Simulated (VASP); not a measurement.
A run of VASP 6.6.1 is set up as follows.

The input POSCAR:

```
LiF
1.0
    0.0000000000      2.0140000000      2.0140000000
    2.0140000000      0.0000000000      2.0140000000
    2.0140000000      2.0140000000      0.0000000000
Li F
1 1
Direct
    0.0000000000      0.0000000000      0.0000000000
    0.5000000000      0.5000000000      0.5000000000
```

The input INCAR.step1:

```
SYSTEM = LiF
  PREC = Accurate
  ENCUT = 830
  ISMEAR = 0
  SIGMA = 0.02
  LREAL = .False.
  LASPH = .True.
  NELM = 120
  GGA = PE
  ALGO = Normal
  EDIFF = 1E-5
  LWAVE = .True.
  LCHARG = .False.
  GGA_COMPAT = .False.
  IBRION = 2
  ISIF = 3
  EDIFFG = -0.005
  NELMIN = 4
  NSW = 100
```

Contents of INCAR.step2:

```
SYSTEM = LiF
  PREC = Accurate
  ENCUT = 830
  EDIFF = 1E-7
  ISMEAR = 0
  SIGMA = 0.02
  LREAL = .False.
  LASPH = .True.
  NELM = 120
  ALGO = Normal
  ISIF = 3
  LWAVE = .False.
  LCHARG = .False.
  METAGGA = R2SCAN
  LMIXTAU = .True.
  LUSE_VDW = .True.
  IVDW_NL = 2
  BPARAM = 11.95
  CPARAM = 0.0093
  IBRION = 2
  NSW = 100
  EDIFFG = -0.002
  ISTART = 1
  GGA_COMPAT = .False.
  NELMIN = 4
```

KPOINTS

```
Automatic mesh
0
Gamma
  10 10 10
  0 0 0
```

Potentials or basis: VASP PAW PBE potentials, release 64 (Li_sv, F).

The run is started by

```sh
$ cat potpaw_PBE.64/Li_sv/POTCAR potpaw_PBE.64/F/POTCAR > POTCAR
$ cp INCAR.step1 INCAR
$ mpirun -np 1 vasp_std > vasp.out
$ cp INCAR.step2 INCAR
$ mpirun -np 1 vasp_std > vasp.out
```

(1) What does it give for the relaxed volume?

(2) Estimate the space group after relaxing (to 0.1 Å).

## Answers

(1) 7.80 Å³/atom.

(2) Fm-3m (No. 225).

Caveat: the PAW data sets were made with another functional, which shifts forces and pressure a little.

The VASP run behind this (2 atoms in its input) took 6.5 min of wall time on one MPI rank of Intel Xeon (Emerald Rapids). The host was shared with other jobs.
